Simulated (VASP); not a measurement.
AlIn5N6:

```
Al In N
1.0
     3.64149    0.00000    0.00000
    -1.82075    3.15362    0.00000
     0.00000    0.00000   17.83959
Al In N
1 5 6
Direct
  0.00000 0.00000 0.00000
  0.66667 0.33333 0.66667
  0.00000 0.00000 0.50000
  0.33333 0.66667 0.33333
  0.66667 0.33333 0.16667
  0.33333 0.66667 0.83333
  0.00000 0.00000 0.75000
  0.33333 0.66667 0.58333
  0.66667 0.33333 0.41667
  0.00000 0.00000 0.25000
  0.33333 0.66667 0.08333
  0.66667 0.33333 0.91667
```

| Quantity | Value |
| --- | --- |
| Program | VASP 6.6.1 |
| Task | relaxation of cell and atoms |
| Functional | PBE |
| Potentials or basis | VASP PAW PBE potentials, release 64 (Al, In_d, N) |
| Cutoff | 600 eV |
| k mesh | 6 × 6 × 1 |
| Occupations | gaussian, width 0.1 eV |
| Spin | no spin polarisation |

At the start: pressure -24.2 GPa; volume 17.07 Å³/atom.

Question: How do energy, volume and symmetry change on relaxing?

Answer: Over 13 steps the energy falls by 537.2 meV/atom and the volume is 12.27 Å³/atom (-28.1 %); space group P-3m1 (No. 164, to 0.1 Å) before and after.

The path:
| step | energy change (eV) | largest force (eV/Å) | pressure (GPa) | volume (Å³) |
| --- | --- | --- | --- | --- |
| 1 | 0.0000 | 0.8460 | -24.19 | 204.87 |
| 2 | -5.4627 | 2.2512 | 15.67 | 137.55 |
| 3 | -5.9266 | 1.8896 | 0.05 | 148.45 |
| 4 | -5.9254 | 1.9199 | 1.22 | 147.44 |
| 5 | -6.2119 | 0.9352 | 1.67 | 146.40 |
| 6 | -6.3109 | 0.7640 | 2.63 | 145.35 |
| 7 | -6.3626 | 0.4493 | -2.84 | 149.93 |
| 8 | -6.3714 | 0.4280 | -1.44 | 148.64 |
| 9 | -6.4130 | 0.3398 | -0.40 | 147.57 |
| 10 | -6.4239 | 0.3296 | 0.55 | 146.69 |
| 11 | -6.4442 | 0.1393 | 0.10 | 147.03 |
| 12 | -6.4442 | 0.1412 | 0.11 | 147.01 |
| 13 | -6.4465 | 0.0223 | -0.22 | 147.28 |

Final structure:
```
CELL_PARAMETERS angstrom
3.25597 0.00000 0.00000
-1.62799 2.81975 0.00000
0.00000 0.00000 16.04227
ATOMIC_POSITIONS crystal
Al 0.00000 0.00000 0.00000
In 0.66667 0.33333 0.67119
In 0.00000 0.00000 0.50000
In 0.33333 0.66667 0.32881
In 0.66667 0.33333 0.15731
In 0.33333 0.66667 0.84269
N 0.00000 0.00000 0.75703
N 0.33333 0.66667 0.58555
N 0.66667 0.33333 0.41445
N 0.00000 0.00000 0.24297
N 0.33333 0.66667 0.06829
N 0.66667 0.33333 0.93171
```

Caveat: the volume moved by over 15 % at a fixed basis, so the end points are rough.

Run time: the PBE cell relaxation behind this (12 atoms in its input) took 36 min on one MPI rank of virtual AMD Turin. Command: `mpirun -np 1 vasp_std > vasp.out`. The host was shared with other jobs.
